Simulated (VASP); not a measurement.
Set up this calculation in VASP 6.6.1, as the native input.

* Task: single point
* Functional: PBE
* Potentials or basis: VASP PAW PBE potentials, release 64 (Sn_d, O)
* Cutoff: 520 eV
* k mesh: 12 × 12 × 5
* Occupations: gaussian, width 0.15 eV
* Spin: no spin polarisation
* Dipole correction: no
* Further INCAR settings: ALGO = Normal; EDIFF = 1e-07; NBANDS = 50

The structure of SnO lies in POSCAR:

```
SnO
1.0
   -3.8020000000      0.0000000000      0.0000000000
    0.0000000000     -3.8020000000      0.0000000000
    0.0000000000      0.0000000000     11.1720000000
Sn O
4 4
Direct
    0.0000000000      0.5000000000      0.7525408163
    0.0000000000      0.5000000000      0.3196729323
    0.5000000000      0.0000000000      0.1131949517
    0.5000000000      0.0000000000      0.5460628357
    0.0000000000      0.0000000000      0.6493018260
    0.0000000000      0.0000000000      0.2164339420
    0.5000000000      0.5000000000      0.6493018260
    0.5000000000      0.5000000000      0.2164339420
```

This cell differs from its parent crystal: the distance across one plane changed.

One way to write it, as run:

INCAR

```
PREC     = Accurate       # precision mode
ENCUT    = 520            # plane-wave cutoff, eV
EDIFF    = 1E-7           # SCF threshold, eV
ISMEAR   = 0              # smearing method
SIGMA    = 0.15           # smearing width, eV
LREAL    = F              # projectors in reciprocal space
LASPH    = T              # aspherical terms in the spheres
NELM     = 60             # most SCF steps
ALGO     = Normal         # electronic algorithm
ISIF     = 2              # what is computed and relaxed
LWAVE    = F              # write WAVECAR
LCHARG   = T              # write CHGCAR
GGA      = PE             # functional
LELF     = T              # ELF
LVHAR    = T            
NBANDS   = 50             # bands
```

KPOINTS

```
regular mesh
0
Gamma
  12 12 5
```

Potentials or basis: VASP PAW PBE potentials, release 64 (Sn_d, O).

Run with:

```sh
$ cat potpaw_PBE.64/Sn_d/POTCAR potpaw_PBE.64/O/POTCAR > POTCAR
$ mpirun -np 1 vasp_std > vasp.out
```

Results of the run:

```json
{"Pressure": "3.6 GPa", "Largest force": "0.711 eV/Å", "Band gap on the k mesh": "0.81 eV (least direct gap 1.79 eV)"}
```

Caveat: the cell differs from its parent crystal (the distance across one plane changed); the cell stands under pressure; spin-orbit coupling is left out, which moves the levels of the heavy elements.

It took 20 min on 1 thread of Intel Xeon 8259CL, on a shared host, peak memory 0.55 GiB.
